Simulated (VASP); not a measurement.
# Ir (P3_121) in VASP: single point with PBE

Aim: the single point of Ir with PBE.

Everything below comes from runs of VASP 6.6.1. Logs are shortened: lines on timing, memory, paths and dates and some standing lists are left out, and cuts for length are marked.

### 1 The cell of the first run

It takes space group P3_121 (No. 152, trigonal). Conventional cell: a = 3.546 Å, b = 3.546 Å, c = 4.023 Å, α = 90.00°, β = 90.00°, γ = 120.00°. Ir (site symmetry 2) has 2 Ir at 1.93 Å within 2.6 Å.

### 2 Single point, PBE

INCAR

```
SYSTEM = Ir
ALGO = Normal ; EDIFF = 1E-6
ENCUT = 500 ; GGA = PE
GGA_COMPAT = .False. ; ISIF = 2
ISMEAR = 0 ; LASPH = .True.
LCHARG = .True. ; LELF = .True.
LREAL = .False. ; LVHAR = .True.
LWAVE = .False. ; NBANDS = 20
NELM = 120 ; PREC = Accurate
SIGMA = 0.1
```

KPOINTS

```
k-points
0
Gamma
  6 6 4
  0 0 0
```

POSCAR

```
Ir
1.0
    3.5455382034      0.0000000000      0.0000000000
   -1.7727691017      3.0705261543      0.0000000000
    0.0000000000      0.0000000000      4.0225317782
Ir
3
Direct
    0.2254000000      0.0000000000      0.3333333333
    0.0000000000      0.2254000000      0.6666666667
    0.7746000000      0.7746000000      0.0000000000
```

Potentials or basis: VASP PAW PBE potentials, release 64 (Ir).

On the command line:

```bash
cat potpaw_PBE.64/Ir/POTCAR > POTCAR
mpirun -np 1 vasp_std > vasp.out
```

OUTCAR:

```text
SYSTEM = Ir
   EDIFF = 1E-6
   ENCUT = 500
   GGA = PE
   ISIF = 2
   ISMEAR = 0
   LASPH = .True.
   LREAL = .False.
   NELM = 120
   PREC = Accurate

 ion  position               nearest neighbor table
   1  0.225  0.000  0.333-   3 1.93   2 1.93   3 2.79   3 2.79   2 2.79   2 2.79   2 3.02   3 3.02

   2  0.000  0.225  0.667-   3 1.93   1 1.93   3 2.79   3 2.79   1 2.79   1 2.79   1 3.02   3 3.02

   3  0.775  0.775  0.000-   1 1.93   2 1.93   1 2.79   2 2.79   2 2.79   1 2.79   1 3.02   2 3.02

  LATTYP: Found a hexagonal cell.
 ALAT       =     3.5455382034
 C/A-ratio  =     1.1345334749

  Lattice vectors:

 A1 = (   3.5455382034,   0.0000000000,   0.0000000000)
 A2 = (  -1.7727691017,   3.0705261543,   0.0000000000)
 A3 = (   0.0000000000,   0.0000000000,   4.0225317782)

Analysis of symmetry for initial positions (statically):
=====================================================================
 Subroutine PRICEL returns:
 Original cell was already a primitive cell.

 Routine SETGRP: Setting up the symmetry group for a
 hexagonal supercell.

 Subroutine GETGRP returns: Found  6 space group operations
 (whereof  2 operations were pure point group operations)
 out of a pool of 24 trial point group operations.

The static configuration has the point symmetry C_2 .
 The point group associated with its full space group is D_3 .

Analysis of symmetry for dynamics (positions and initial velocities):
=====================================================================
 Subroutine PRICEL returns:
 Original cell was already a primitive cell.

 Routine SETGRP: Setting up the symmetry group for a
 hexagonal supercell.

 Subroutine GETGRP returns: Found  6 space group operations
 (whereof  2 operations were pure point group operations)
 out of a pool of 24 trial point group operations.

The dynamic configuration has the point symmetry C_2 .
 The point group associated with its full space group is D_3 .

 Subroutine INISYM returns: Found  6 space group operations
 (whereof  2 operations are pure point group operations),
 and found     1 'primitive' translations

----------------------------------------------------------------------------------------

                                     Primitive cell

[... 86 lines left out ...]
   LNONCOLLINEAR =      F non collinear calculations
   LSORBIT =      F    spin-orbit coupling
   LASPH  =      T    aspherical Exc in radial PAW
   ENCUT  =  500.0 eV  36.75 Ry    6.06 a.u.   6.46  6.46  7.33*2*pi/ulx,y,z
   NELM   =    120;   NELMIN=  2; NELMDL= -5     # of ELM steps
   EDIFF  = 0.1E-05   stopping-criterion for ELM
   LREAL  =      F    real-space projection
   EDIFFG = 0.1E-04   stopping-criterion for IOM
   NSW    =      0    number of steps for IOM
   IBRION =     -1    ionic relax: 0-MD 1-quasi-New 2-CG
   NFREE  =      0    steps in history (QN), initial steepest desc. (CG)
   ISIF   =      2    stress and relaxation
   ISYM   =      2    0-nonsym 1-usesym 2-fastsym
   POTIM  = 0.5000    time-step for ionic-motion
   TEBEG  =    0.0;   TEEND  =   0.0 temperature during run
   PSTRESS=    0.0 pullay stress
   NELECT =      27.0000    total number of electrons
   NUPDOWN=      -1.0000    fix difference up-down
   EMIN   =  10.00;   EMAX   =-10.00  energy-range for DOS
   EFERMI =   0.00;   METHOD = LEGACY
   ISMEAR =     0;   SIGMA  =   0.10  broadening in eV -4-tet -1-fermi 0-gaus
   EFERMI_NEDOS =   21; number of points for ismear=-14 and -15
   IALGO  =     38    algorithm
   IMIX   =      4    mixing-type and parameters
     AMIX     =   0.40;   BMIX     =  1.00
     AMIX_MAG =   1.60;   BMIX_MAG =  1.00
  volume/ion in A,a.u.               =      14.60        98.51
  Fermi-wavevector in a.u.,A,eV,Ry     =   1.393364  2.633076 26.415213  1.941463
  Thomas-Fermi vector in A             =   2.517017
   LORBIT       =      0    0 simple, 1 ext, 2 COOP (PROOUT), +10 PAW based schemes
   GGA     = PE    functional components
   LHFCALC =     F    Hartree Fock is set to
   AEXX    =    0.0000 exact exchange contribution
   IVDW    =     0    specifies the selected vdW correction
   LEPSILON=     F    determine dielectric tensor
   LRPA    =     F    only Hartree local field effects (RPA)
 non-spin polarized calculation
 Gauss-broadening in eV      SIGMA  =   0.10
  energy-cutoff  :      500.00
  volume of cell :       43.79
 maximum number of plane-waves:      1128
 NGX is ok and might be reduce to    28

 number of electron      27.0000001 magnetization

 Free energy of the ion-electron system (eV)
  ---------------------------------------------------
  ext. energy  EPLUGINS =         0.00000000
  ---------------------------------------------------
  free energy    TOTEN  =       -12.33025245 eV

  energy without entropy =      -12.31370057  energy(sigma->0) =      -12.32197651

 E-fermi :  10.5648     XC(G=0): -13.4452

 val. band max:       10.5633713251   @ k =   0.3333   0.3333   0.0000
 cond. band min:      10.5652593960   @ k =  -0.1667   0.5000   0.2500
 fundamental gap:      0.0018880709
 Fermi energy:        10.5647870105

 k-point     1 :       0.0000    0.0000    0.0000
  band No.  band energies     occupation
      1      -0.2693      2.00000
      2       0.8610      2.00000
      3       0.8610      2.00000
      4       1.6876      2.00000
      5       2.0929      2.00000
      6       2.0929      2.00000
[... 541 lines left out ...]
     19      15.8827      0.00000
     20      15.8867      0.00000

------------------------ aborting loop because EDIFF is reached ----------------------------------------

  FORCE on cell =-STRESS in cart. coord.  units (eV):
  Direction    XX          YY          ZZ          XY          YZ          ZX
  --------------------------------------------------------------------------------------
  -------------------------------------------------------------------------------------
  Total       33.4366227     33.4366227     68.4400692      0.0000000     -0.0000000      0.0000000
  in kB     1223.3156535   1223.3156535   2503.9552820      0.0000000     -0.0000000      0.0000000
  external PRESSURE =    1650.1955296 kB  Pullay stress =       0.0000000 kB

 VOLUME and BASIS-vectors are now :
 -----------------------------------------------------------------------------
  energy-cutoff  :      500.00
  volume of cell :       43.79
      direct lattice vectors                 reciprocal lattice vectors
     3.545538203  0.000000000  0.000000000     0.282044627  0.162838541  0.000000000
    -1.772769102  3.070526154  0.000000000     0.000000000  0.325677083  0.000000000
     0.000000000  0.000000000  4.022531778     0.000000000  0.000000000  0.248599652

 POSITION                                       TOTAL-FORCE (eV/Angst)
 -----------------------------------------------------------------------------------
      0.79916      0.00000      1.34084        24.836150     -0.000000      0.000000
     -0.39958      0.69210      2.68169       -12.418075     21.508737     -0.000000
      1.37319      2.37843      0.00000       -12.418075    -21.508737      0.000000
 -----------------------------------------------------------------------------------
    total drift:                                0.000000     -0.000000     -0.000000

  FREE ENERGIE OF THE ION-ELECTRON SYSTEM (eV)
  ---------------------------------------------------
  free  energy   TOTEN  =       -12.3302524509 eV

  energy  without entropy=      -12.3137005708  energy(sigma->0) =      -12.32197651
```

Run time: 20 s. Hardware: 1 thread of Intel Xeon 8259CL, shared host; peak memory 0.16 GiB.

What came out:

- Free energy: -12.3303 eV
- Pressure: 165.0 GPa
- Largest force: 24.836 eV/Å
- Band gap on the k mesh: zero (an odd number of electrons rules out a gap without spin polarisation)

Forces on the atoms (eV/Å):
```
Ir   24.836   0.000   0.000
Ir  -12.418  21.509   0.000
Ir  -12.418 -21.509   0.000
```

Caveat: the k points lie up to 0.39 Å⁻¹ apart, too coarse for converged energies and pressures of a metal; atoms lie so close that the PAW spheres overlap strongly, which falsifies energies and pressures; spin-orbit coupling is left out, which moves the levels of the heavy elements; forces of over 1 eV/Å act on the atoms, so gaps and moduli don't describe the material at rest.
